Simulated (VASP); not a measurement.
# MoPd (P1) in VASP: a series of runs

MoPd is run at these levels: LDA; tasks: single point.

Everything below comes from runs of VASP 6.6.1. Logs are shortened: lines on timing, memory, paths and dates and some standing lists are left out, and cuts for length are marked.

### 1 The cell of the first run

The typed cell holds 2 atoms: a = 2.789 Å, b = 2.789 Å, c = 4.559 Å, α = 90.00°, β = 90.00°, γ = 120.00°.

### 2 Single point, LDA

The input, INCAR:

```
ALGO = Normal ; EDIFF = 1E-6
ENCUT = 520 ; ISIF = 2
ISMEAR = -1 ; LASPH = T
LCHARG = F ; LREAL = F
LWAVE = F ; NBANDS = 19
NELM = 60 ; PREC = Accurate
SIGMA = 0.15
```

The input, KPOINTS:

```
k-points
0
Gamma
  8 8 4
```

The input, POSCAR:

```
MoPd
1.0
    2.7892357175      0.0000000000      0.0000000000
   -1.3946178588      2.4155406269      0.0000000000
    0.0000000000      0.0000000000      4.5587466636
Mo Pd
1 1
Direct
    0.6630700000      0.3289700000      0.5247000000
    0.3378300000      0.6529100000      0.0016800000
```

Potentials or basis: VASP PAW LDA potentials, release 64 (Mo_sv, Pd).

The run is started by

```console
cat potpaw_LDA.64/Mo_sv/POTCAR potpaw_LDA.64/Pd/POTCAR > POTCAR
mpirun -np 1 vasp_std > vasp.out
```

OUTCAR:

```text
EDIFF = 1E-6
   ENCUT = 520
   ISIF = 2
   ISMEAR = -1
   LASPH = T
   LREAL = F
   NELM = 60
   PREC = Accurate

 ion  position               nearest neighbor table
   1  0.663  0.329  0.525-   2 2.68   2 2.72   2 2.72   2 2.85   2 2.89   2 2.89
   2  0.338  0.653  0.002-   1 2.68   1 2.72   1 2.72   1 2.85   1 2.89   1 2.89

  LATTYP: Found a hexagonal cell.
 ALAT       =     2.7892357175
 C/A-ratio  =     1.6344071012

  Lattice vectors:

 A1 = (   2.7892357175,   0.0000000000,   0.0000000000)
 A2 = (  -1.3946178588,   2.4155406269,   0.0000000000)
 A3 = (   0.0000000000,   0.0000000000,   4.5587466636)

Analysis of symmetry for initial positions (statically):
=====================================================================
 Subroutine PRICEL returns:
 Original cell was already a primitive cell.

 Routine SETGRP: Setting up the symmetry group for a
 hexagonal supercell.

 Subroutine GETGRP returns: Found  1 space group operations
 (whereof  1 operations were pure point group operations)
 out of a pool of 24 trial point group operations.

The static configuration has the point symmetry C_1 .

Analysis of symmetry for dynamics (positions and initial velocities):
=====================================================================
 Subroutine PRICEL returns:
 Original cell was already a primitive cell.

 Routine SETGRP: Setting up the symmetry group for a
 hexagonal supercell.

 Subroutine GETGRP returns: Found  1 space group operations
 (whereof  1 operations were pure point group operations)
 out of a pool of 24 trial point group operations.

The dynamic configuration has the point symmetry C_1 .

 Subroutine INISYM returns: Found  1 space group operations
 (whereof  1 operations are pure point group operations),
 and found     1 'primitive' translations

----------------------------------------------------------------------------------------

                                     Primitive cell

  volume of cell :      30.7146

  direct lattice vectors                    reciprocal lattice vectors
     2.789235717  0.000000000  0.000000000     0.358521151  0.206993000  0.000000000
    -1.394617859  2.415540627  0.000000000     0.000000000  0.413985999  0.000000000
     0.000000000  0.000000000  4.558746664     0.000000000  0.000000000  0.219358537

  length of vectors
     2.789235717  2.789228476  4.558746664     0.413984924  0.413985999  0.219358537

  position of ions in fractional coordinates (direct lattice)
     0.663070000  0.328970000  0.524700000
     0.337830000  0.652910000  0.001680000

  ion indices of the primitive-cell ions
   primitive index   ion index
                 1           1
                 2           2

----------------------------------------------------------------------------------------

 KPOINTS: k-points

Automatic generation of k-mesh.
 Grid dimensions read from file:
 generate k-points for:    8    8    4

 Generating k-lattice:

  Cartesian coordinates                     Fractional coordinates (reciprocal lattice)
     0.044815144  0.025874125  0.000000000     0.125000000 -0.000000000  0.000000000
     0.000000000  0.051748250  0.000000000     0.000000000  0.125000000  0.000000000
     0.000000000  0.000000000  0.054839634     0.000000000  0.000000000  0.250000000

  Length of vectors
     0.051748116  0.051748250  0.054839634

  Shift w.r.t. Gamma in fractional coordinates (k-lattice)
     0.000000000  0.000000000  0.000000000

 Subroutine IBZKPT returns following result:
 ===========================================

 Found    132 irreducible k-points:

 Following reciprocal coordinates:
            Coordinates               Weight
  0.000000  0.000000  0.000000      1.000000
  0.125000  0.000000  0.000000      2.000000
  0.000000  0.125000  0.000000      2.000000
 -0.125000  0.125000  0.000000      2.000000
  0.250000  0.000000  0.000000      2.000000
  0.000000  0.250000  0.000000      2.000000
[... 16 lines left out ...]
  0.375000  0.125000  0.000000      2.000000
 -0.125000  0.500000  0.000000      2.000000
 [... further k-points ...]
   k-points           NKPTS =    132   k-points in BZ     NKDIM =    132   number of bands    NBANDS=     19
   number of dos      NEDOS =    301   number of ions     NIONS =      2
   total plane-waves  NPLWV =  20736
   dimension x,y,z NGX =    24 NGY =   24 NGZ =   36
   dimension x,y,z NGXF=    48 NGYF=   48 NGZF=   72
   ions per type =               1   1
   NGX,Y,Z   is equivalent  to a cutoff of  14.30, 14.30, 13.13 a.u.
   NGXF,Y,Z  is equivalent  to a cutoff of  28.61, 28.61, 26.26 a.u.
 SYSTEM =  unknown system
   PREC   = accura    normal or accurate (medium, high low for compatibility)
   ISTART =      0    job   : 0-new  1-cont  2-samecut
   ICHARG =      2    charge: 1-file 2-atom 10-const
   ISPIN  =      1    spin polarized calculation?
   LNONCOLLINEAR =      F non collinear calculations
   LSORBIT =      F    spin-orbit coupling
[... 80 lines left out ...]
     19      28.1531      0.00000

 k-point     3 :       0.0000    0.1250    0.0000
  band No.  band energies     occupation
      1     -49.4953      2.00000
      2     -23.8622      2.00000
      3     -23.2734      2.00000
      4     -23.1400      2.00000
      5       4.1847      2.00000
      6       5.8320      2.00000
[... 11 lines left out ...]
     18      26.1708      0.00000
     19      28.1498      0.00000

 k-point     4 :      -0.1250    0.1250    0.0000
  band No.  band energies     occupation
      1     -49.4953      2.00000
      2     -23.8623      2.00000
      3     -23.2757      2.00000
      4     -23.1378      2.00000
      5       4.1868      2.00000
      6       5.8446      2.00000
[... 11 lines left out ...]
     18      26.1044      0.00000
     19      28.2169      0.00000

 k-point     5 :       0.2500    0.0000    0.0000
  band No.  band energies     occupation
      1     -49.4325      2.00000
      2     -23.8032      2.00000
      3     -23.6820      2.00000
      4     -23.2343      2.00000
      5       5.3652      2.00000
      6       6.2394      2.00000
[... 11 lines left out ...]
     18      23.9582      0.00000
     19      27.0095      0.00000

 k-point     6 :       0.0000    0.2500    0.0000
  band No.  band energies     occupation
      1     -49.4325      2.00000
      2     -23.8032      2.00000
      3     -23.6819      2.00000
      4     -23.2344      2.00000
      5       5.3641      2.00000
      6       6.2372      2.00000
[... 11 lines left out ...]
     18      23.9616      0.00000
     19      27.0117      0.00000

 k-point     7 :      -0.2500    0.2500    0.0000
  band No.  band energies     occupation
      1     -49.4324      2.00000
      2     -23.8036      2.00000
      3     -23.6845      2.00000
      4     -23.2323      2.00000
      5       5.3851      2.00000
      6       6.2772      2.00000
[... 11 lines left out ...]
     18      23.8891      0.00000
     19      26.9366      0.00000

 k-point     8 :       0.3750    0.0000    0.0000
  band No.  band energies     occupation
      1     -49.3689      2.00000
      2     -24.0744      2.00000
      3     -23.7435      2.00000
      4     -23.3272      2.00000
      5       5.7071      2.00000
      6       6.2708      2.00000
[... 256 lines left out ...]
 k-point    20 :      -0.2500    0.3750    0.0000
  band No.  band energies     occupation
      1     -49.3875      2.00000
      2     -23.9043      2.00000
      3     -23.7615      2.00000
      4     -23.3627      2.00000
      5       6.1482      2.00000
      6       6.5106      2.00000
[... 11 lines left out ...]
     18      21.8858      0.00000
     19      23.9117      0.00000

 k-point    21 :       0.1250    0.2500    0.0000
  band No.  band energies     occupation
      1     -49.3876      2.00000
      2     -23.9009      2.00000
      3     -23.7609      2.00000
      4     -23.3653      2.00000
      5       6.1130      2.00000
      6       6.4770      2.00000
[... 11 lines left out ...]
     18      21.9470      0.00000
     19      23.9108      0.00000

 k-point    22 :       0.3750   -0.1250    0.0000
  band No.  band energies     occupation
      1     -49.3876      2.00000
      2     -23.9028      2.00000
      3     -23.7612      2.00000
      4     -23.3638      2.00000
      5       6.1135      2.00000
      6       6.4828      2.00000
[... 11 lines left out ...]
     18      21.9394      0.00000
     19      23.8930      0.00000

 k-point    23 :       0.3750    0.1250    0.0000
  band No.  band energies     occupation
      1     -49.3424      2.00000
      2     -24.1456      2.00000
      3     -23.7185      2.00000
      4     -23.4621      2.00000
      5       5.9161      2.00000
      6       6.1179      2.00000
[... 11 lines left out ...]
     18      21.6841      0.00000
     19      22.1184      0.00000

 k-point    24 :      -0.1250    0.5000    0.0000
  band No.  band energies     occupation
      1     -49.3423      2.00000
      2     -24.1461      2.00000
      3     -23.7186      2.00000
      4     -23.4617      2.00000
      5       5.9145      2.00000
      6       6.1220      2.00000
[... 11 lines left out ...]
     18      21.6754      0.00000
     19      22.1200      0.00000

 [... further k-points ...]
[... 5 lines left out ...]
  --------------------------------------------------------------------------------------
  -------------------------------------------------------------------------------------
  Total       -2.5050717     -2.6246856     -1.6985324     -0.0939668      0.0438744     -0.0695549
  in kB     -130.6729578   -136.9124197    -88.6011584     -4.9016221      2.2886361     -3.6282188
  external PRESSURE =    -118.7288453 kB  Pullay stress =       0.0000000 kB

 VOLUME and BASIS-vectors are now :
 -----------------------------------------------------------------------------
  energy-cutoff  :      520.00
  volume of cell :       30.71
      direct lattice vectors                 reciprocal lattice vectors
     2.789235717  0.000000000  0.000000000     0.358521151  0.206993000  0.000000000
    -1.394617859  2.415540627  0.000000000     0.000000000  0.413985999  0.000000000
     0.000000000  0.000000000  4.558746664     0.000000000  0.000000000  0.219358537

 POSITION                                       TOTAL-FORCE (eV/Angst)
 -----------------------------------------------------------------------------------
      1.39067      0.79464      2.39197         0.113295     -0.072125     -0.731194
      0.03173      1.57713      0.00766        -0.113295      0.072125      0.731194
 -----------------------------------------------------------------------------------
    total drift:                               -0.000020      0.000007      0.000193

  FREE ENERGIE OF THE ION-ELECTRON SYSTEM (eV)
  ---------------------------------------------------
  free  energy   TOTEN  =       -18.5693581282 eV

  energy  without entropy=      -18.4237097557  energy(sigma->0) =      -18.49653394
```

Run time: 38 s. Hardware: 1 thread of Intel Xeon Platinum 8488C (Sapphire Rapids), shared host; peak memory 0.2 GiB.

What came out:

```yaml
Free_energy: -18.5694 eV
Pressure: -11.9 GPa
Largest_force: 0.743 eV/Å
Band_gap_on_the_k_mesh: zero (band 12 reaches 12.09 eV, above the bottom of band 13 at 10.24 eV)
```

Forces in eV/Å, atoms in the order of the input:
```
Mo   0.113 -0.072 -0.731
Pd  -0.113  0.072  0.731
```

Stress tensor (GPa, compression positive):
```
-13.07  -0.49  -0.36
 -0.49 -13.69   0.23
 -0.36   0.23  -8.86
```

Levels at points of the mesh, in eV from the Fermi level:
| k point | band 9 | band 10 | band 11 | band 12 | band 13 | band 14 | band 15 | band 16 |
| --- | --- | --- | --- | --- | --- | --- | --- | --- |
| (0.00, 0.00, 0.00) | -2.48 | -2.37 | -2.29 | -0.55 | -0.53 | 0.77 | 2.20 | 2.31 |
| (0.50, 0.00, 0.00) | -2.25 | -1.94 | -1.09 | -0.80 | 2.14 | 2.96 | 4.15 | 6.29 |
| (0.00, 0.50, 0.00) | -2.24 | -1.93 | -1.09 | -0.80 | 2.14 | 2.95 | 4.15 | 6.30 |
| (0.50, 0.50, 0.00) | -2.35 | -2.12 | -1.15 | -0.80 | 2.12 | 3.06 | 4.16 | 6.21 |
| (0.00, 0.00, 0.50) | -3.40 | -2.53 | -2.52 | -1.78 | -0.07 | -0.01 | 2.19 | 2.24 |
| (0.50, 0.00, 0.50) | -2.63 | -0.82 | -0.78 | 0.90 | 1.29 | 2.29 | 3.68 | 4.16 |
| (0.00, 0.50, 0.50) | -2.63 | -0.82 | -0.79 | 0.90 | 1.28 | 2.30 | 3.69 | 4.16 |
| (0.50, 0.50, 0.50) | -2.62 | -0.82 | -0.58 | 0.90 | 1.45 | 2.09 | 3.53 | 4.16 |

### 3 Single point, LDA

This run uses another cell than the first one, of 15.43 Å³/atom, 1.005 times its volume.

The input, INCAR:

```
SYSTEM = MoPd
ALGO = Normal
EDIFF = 1E-6
ENCUT = 520
ISIF = 2
ISMEAR = -1
LASPH = .TRUE.
LCHARG = .TRUE.
LELF = .TRUE.
LREAL = .FALSE.
LVHAR = .TRUE.
LWAVE = .FALSE.
NBANDS = 19
NELM = 80
PREC = Accurate
SIGMA = 0.15
```

The input, KPOINTS:

```
k-points
0
G
  8 8 4
  0 0 0
```

The input, POSCAR:

```
MoPd
1.0
    2.7939000000      0.0000000000      0.0000000000
   -1.3969500000      2.4195800000      0.0000000000
    0.0000000000      0.0000000000      4.5663700000
Mo Pd
1 1
Direct
    0.6630700000      0.3289700000      0.5247000000
    0.3378300000      0.6529100000      0.0016800000
```

Potentials or basis: VASP PAW LDA potentials, release 64 (Mo_sv, Pd).

The run is started by

```console
cat potpaw_LDA.64/Mo_sv/POTCAR potpaw_LDA.64/Pd/POTCAR > POTCAR
mpirun -np 1 vasp_std > vasp.out
```

Run time: 48 s. Hardware: 1 thread of Intel Xeon Platinum 8488C (Sapphire Rapids), shared host; peak memory 0.2 GiB.

The run converged. Its results:

```yaml
Free_energy: -18.5575 eV
Pressure: -12.9 GPa
Largest_force: 0.720 eV/Å
Band_gap_on_the_k_mesh: zero (band 12 reaches 12.00 eV, above the bottom of band 13 at 10.16 eV)
```

Forces in eV/Å, atoms in the order of the input:
```
Mo   0.111 -0.071 -0.708
Pd  -0.111  0.071  0.708
```

Stress tensor (GPa, compression positive):
```
-14.07  -0.48  -0.36
 -0.48 -14.68   0.22
 -0.36   0.22  -9.91
```

Levels at points of the mesh, in eV from the Fermi level:
```csv
k point,band 10,band 11,band 12,band 13,band 14,band 15
"(0.00, 0.00, 0.00)",-2.36,-2.27,-0.54,-0.52,0.77,2.19
"(0.50, 0.00, 0.00)",-1.92,-1.08,-0.79,2.12,2.94,4.12
"(0.00, 0.50, 0.00)",-1.92,-1.07,-0.79,2.12,2.93,4.12
"(0.50, 0.50, 0.00)",-2.10,-1.14,-0.80,2.10,3.03,4.13
"(0.00, 0.00, 0.50)",-2.52,-2.50,-1.76,-0.07,-0.01,2.17
"(0.50, 0.00, 0.50)",-0.82,-0.77,0.90,1.28,2.28,3.66
"(0.00, 0.50, 0.50)",-0.82,-0.78,0.90,1.27,2.29,3.66
"(0.50, 0.50, 0.50)",-0.82,-0.58,0.89,1.44,2.09,3.50
```

### 4 Single point, LDA

This run uses another cell than the first one, of 15.43 Å³/atom, 1.005 times its volume.

The input, INCAR:

```
ALGO = Normal
EDIFF = 1E-7
ENCUT = 520
GGA = CA
ISIF = 2
ISMEAR = -1
LASPH = T
LCHARG = T
LELF = T
LREAL = F
LVHAR = T
LWAVE = F
NBANDS = 19
NELM = 100
PREC = Accurate
SIGMA = 0.15
```

The input, KPOINTS:

```
k-points
0
Gamma
  8 8 4
```

POSCAR, as its differences from that of step 3:

```diff
@@ -8,3 +8,3 @@
 Direct
-    0.6630700000      0.3289700000      0.5247000000
+    0.6648596131      0.3289700000      0.5247000000
     0.3378300000      0.6529100000      0.0016800000
```

The run is started by

```console
cat potpaw_LDA.64/Mo_sv/POTCAR potpaw_LDA.64/Pd/POTCAR > POTCAR
mpirun -np 1 vasp_std > vasp.out
```

Wall time 38 s (1 thread of Intel Xeon Platinum 8488C (Sapphire Rapids), shared host); peak memory 0.2 GiB.

Results (log left out):

| Quantity | Value |
| --- | --- |
| Free energy | -18.5580 eV |
| Pressure | -12.9 GPa |
| Largest force | 0.717 eV/Å |
| Band gap on the k mesh | zero (band 12 reaches 12.00 eV, above the bottom of band 13 at 10.16 eV) |

Forces on the atoms (eV/Å):
```
Mo   0.096 -0.071 -0.707
Pd  -0.096  0.071  0.707
```

Stress tensor (GPa, compression positive):
```
-14.07  -0.41  -0.31
 -0.41 -14.68   0.22
 -0.31   0.22  -9.93
```

Levels at points of the mesh, in eV from the Fermi level:
```csv
k point,band 8,band 9,band 10,band 11,band 12,band 13,band 14,band 15,band 16,band 17
"(0.00, 0.00, 0.00)",-3.29,-2.46,-2.35,-2.28,-0.54,-0.52,0.77,2.19,2.29,8.50
"(0.50, 0.00, 0.00)",-3.18,-2.24,-1.94,-1.08,-0.79,2.12,2.94,4.12,6.26,9.24
"(0.00, 0.50, 0.00)",-3.18,-2.23,-1.92,-1.07,-0.79,2.13,2.93,4.12,6.27,9.21
"(0.50, 0.50, 0.00)",-3.15,-2.33,-2.09,-1.13,-0.80,2.10,3.03,4.13,6.19,9.42
"(0.00, 0.00, 0.50)",-3.39,-3.38,-2.52,-2.50,-1.77,-0.06,-0.02,2.17,2.22,12.53
"(0.50, 0.00, 0.50)",-3.61,-2.61,-0.82,-0.76,0.90,1.29,2.27,3.64,4.13,8.19
"(0.00, 0.50, 0.50)",-3.61,-2.62,-0.82,-0.78,0.90,1.27,2.29,3.66,4.13,8.17
"(0.50, 0.50, 0.50)",-3.59,-2.61,-0.82,-0.59,0.89,1.43,2.10,3.51,4.13,8.36
```

### 5 Single point, LDA

This run uses another cell than the first one, of 15.43 Å³/atom, 1.005 times its volume.

The input, INCAR:

```
PREC = Accurate
ENCUT = 520
EDIFF = 1E-7
ISMEAR = -1
SIGMA = 0.15
LREAL = False
LASPH = True
NELM = 60
ALGO = Normal
ISIF = 2
LWAVE = False
LCHARG = False
GGA = CA
NBANDS = 19
```

The input, KPOINTS:

```
regular mesh
0
Gamma
  8 8 4
```

POSCAR, as its differences from that of step 4:

```diff
@@ -8,3 +8,3 @@
 Direct
-    0.6648596131      0.3289700000      0.5247000000
+    0.6612803869      0.3289700000      0.5247000000
     0.3378300000      0.6529100000      0.0016800000
```

The run is started by

```console
cat potpaw_LDA.64/Mo_sv/POTCAR potpaw_LDA.64/Pd/POTCAR > POTCAR
mpirun -np 1 vasp_std > vasp.out
```

It took 39 s on 1 thread of Intel Xeon Platinum 8488C (Sapphire Rapids), shared host; peak memory 0.2 GiB.

Results (log left out):

```
Free energy            : -18.5569 eV
Pressure               : -12.9 GPa
Largest force          : 0.723 eV/Å
Band gap on the k mesh : zero (band 12 reaches 12.00 eV, above the bottom of band 13 at 10.17 eV)
```

Forces in eV/Å, atoms in the order of the input:
```
Mo   0.127 -0.071 -0.708
Pd  -0.127  0.071  0.708
```

Stress tensor (GPa, compression positive):
```
-14.06  -0.54  -0.41
 -0.54 -14.67   0.23
 -0.41   0.23  -9.89
```

Levels at points of the mesh, in eV from the Fermi level:
```tsv
k point	band 9	band 10	band 11	band 12	band 13	band 14	band 15	band 16
(0.00, 0.00, 0.00)	-2.46	-2.36	-2.27	-0.54	-0.52	0.77	2.18	2.30
(0.50, 0.00, 0.00)	-2.23	-1.91	-1.07	-0.79	2.12	2.93	4.12	6.27
(0.00, 0.50, 0.00)	-2.23	-1.92	-1.08	-0.79	2.12	2.93	4.12	6.27
(0.50, 0.50, 0.00)	-2.35	-2.12	-1.14	-0.80	2.10	3.04	4.13	6.18
(0.00, 0.00, 0.50)	-3.37	-2.52	-2.50	-1.76	-0.07	-0.01	2.17	2.22
(0.50, 0.00, 0.50)	-2.61	-0.82	-0.79	0.90	1.27	2.30	3.67	4.14
(0.00, 0.50, 0.50)	-2.61	-0.82	-0.78	0.90	1.27	2.29	3.66	4.13
(0.50, 0.50, 0.50)	-2.60	-0.82	-0.57	0.89	1.45	2.08	3.49	4.13
```
